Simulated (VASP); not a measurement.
Runs of VASP 6.6.1 on Sr. The structure is that of space group Fm-3m (No. 225), or close to it. The cells are those of the table. 

| task | cell | k mesh | smearing | gap on the mesh (eV) | pressure (GPa) | relaxed volume (Å³/atom) |
| --- | --- | --- | --- | --- | --- | --- |
| single point | a = 4.183 Å, angles 60.0°, 1 atom | 12 × 12 × 12 | gaussian 0.1 eV | none | 0.0 | - |
| single point | a = 4.183 Å, angles 60.0°, 1 atom | 10 × 10 × 10 | gaussian 0.01 eV | none | 0.0 | - |
| relaxation of cell and atoms | relaxed from a = 4.183 Å, angles 60.0°, 1 atom | 12 × 12 × 12 | fermi-dirac 0.15 eV | none | 0.0 | 52.41 |
| single point | a = 4.200 Å, angles 60.0°, 1 atom | 12 × 12 × 12 | fermi-dirac 0.15 eV | none | 0.0 | - |
| relaxation of cell and atoms | relaxed from a = 4.183 Å, angles 60.0°, 1 atom | 12 × 12 × 12 | gaussian 0.1 eV | none | 0.0 | (a) |

Alike in all rows: level PBEsol; potentials or basis VASP PAW PBE potentials, release 64 (Sr_sv); no spin polarisation; cutoff (eV) 500.

Question: Estimate the missing entries.

Answer: (a) 51.84.

Caveats: the PAW data sets were made with another functional, which shifts forces and pressure a little.

A k mesh can miss the band edges, and the runs leave out spin-orbit coupling on Sr.

A gap of «none» marks levels without a gap at the run's occupations.

Wall time of the runs: PBEsol single point (3 runs), 20 to 29 s each; PBEsol cell relaxation (2 runs), 46 to 84 s each. They ran on one MPI rank of Intel Xeon 8259CL. Launch command: `mpirun -np 1 vasp_std > vasp.out`. The times give a sense of scale, and aren't a controlled comparison. The hosts were shared, so the times are rough.
